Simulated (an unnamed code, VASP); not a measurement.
**One calculation of Si4O, two programs**

```
Si O
1.0
     3.83334    0.00000    0.00000
     0.00000    3.83334    0.00000
     0.00000    0.00000   21.10348
Si O
4 1
Direct
  0.00000 0.50000 0.18954
  0.00000 0.00000 0.25376
  0.50000 0.00000 0.32071
  0.50000 0.50000 0.38399
  0.00000 0.75000 0.48824
```

Alike in both runs: task single point; functional PBE; dispersion D3(BJ); k mesh 7 × 7 × 1; occupations gaussian, width 0.05 eV; collinear spin.

```csv
,VASP,unnamed code
version,VASP 6.6.1,unnamed code
potentials or method,"VASP PAW PBE potentials, release 64 (Si, O)","scalar-relativistic, plane waves, PAW"
plane-wave cutoff (eV),520,420
valence electrons in the cell,22,22
```

```tsv
	VASP	unnamed code	unnamed code less VASP
gap on the k mesh at the Fermi level (eV)	none	none	-
rms of the force components (eV/Å)	0.518	0.519	+0.0018
net moment per atom (μB)	0.28	0.28	-0.001
size of the moment on the site where the two differ most (μB)	1.25	1.54	+0.295
```

Site moments also hang on the region over which each program counts them. Atom by atom the forces differ by 0.002 eV/Å (rms over components). A gap of «none» marks a metal or a gap that the smearing closes.

Time and hardware:

- unnamed code: 63 s of wall time on 1 thread of an Arm Neoverse N1, started by `dft run input.yaml --threads 1 --pin off --max-ram 3072MiB --backend cpu --events-out ev --progress --plain --runs-dir out`.

Each run was timed once on a shared host, so it is rough. A run may also have computed things that aren't shown. The unnamed code was a development build. These times show the scale of the cost.
